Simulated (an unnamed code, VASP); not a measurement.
## Two plane-wave programs on Ir

Contents of INCAR:

```
  ALGO = Normal
  EDIFF = 1E-6
  ENCUT = 560
  GGA = CA
  GGA_COMPAT = F
  ISIF = 2
  ISMEAR = 0
  LASPH = T
  LCHARG = F
  LREAL = F
  LWAVE = F
  NBANDS = 24
  NELM = 120
  PREC = Accurate
  SIGMA = 0.15
```

The input KPOINTS:

```
k-points
0
Gamma
  18 18 10
```

POSCAR

```
Ir
1.0
    2.7052686553      0.0000000000      0.0000000000
   -1.3526343277      2.3428313795      0.0000000000
    0.0000000000      0.0000000000      4.3862420605
Ir
2
Direct
    0.6666666667      0.3333333333      0.7500000000
    0.3333333333      0.6666666667      0.2500000000
```

Input for the unnamed code:

```yaml
crystal:
  lattice:
    - [2.7052686553, 0.0, 0.0]
    - [-1.3526343277, 2.3428313795, 0.0]
    - [0.0, 0.0, 4.3862420605]
  atoms:
    - { symbol: Ir, position: [0.6666666667, 0.3333333333, 0.75] }
    - { symbol: Ir, position: [0.3333333333, 0.6666666667, 0.25] }
basis:
  ecutwfc: 420
kpoints:
  mp_grid: { grid: [18, 18, 10] }
hamiltonian:
  xc: lda
scf:
  occupations: { method: gaussian, width: 0.15 }
output:
  forces: true
  stress: true
  eigenvalues: true
```

Alike in both runs: task single point; functional LDA; k mesh 18 × 18 × 10; occupations gaussian, width 0.15 eV; no spin polarisation.

|  | VASP | unnamed code |
| --- | --- | --- |
| version | VASP 6.6.1 | unnamed code |
| potentials or method | VASP PAW LDA potentials, release 64 (Ir_sv_GW) | scalar-relativistic, plane waves, PAW |
| plane-wave cutoff (eV) | 560 | 420 |
| valence electrons in the cell | 34 | 34 |

|  | VASP | unnamed code | unnamed code less VASP |
| --- | --- | --- | --- |
| gap on the k mesh at the Fermi level (eV) | none | none | - |
| pressure (GPa) | -0.3 | 0.1 | +0.37 |

LDA's correlation is that of Perdew and Zunger in VASP and of Perdew and Wang (1992) in the unnamed code. A gap of «none» marks a metal or a gap that the smearing closes.

Spin-orbit coupling is off throughout.

Time and hardware:

|  | unnamed code | VASP |
| --- | --- | --- |
| wall time | 5.5 s | not given |
| run on | 1 thread | 1 core |
| processor | AMD EPYC 7R43 (Zen 3) | Intel Xeon Platinum 8259CL (Skylake/Cascade Lake) |
| launch command | `dft run input.yaml --threads 1 --pin off --max-ram 2048MiB --backend cpu --events-out ev --progress --plain --runs-dir out` | `mpirun -np 1 vasp_std > vasp.out` |

Each time is that of a single run on a shared host, so it is rough. A run may also have computed things that aren't shown. The unnamed code was a development build.
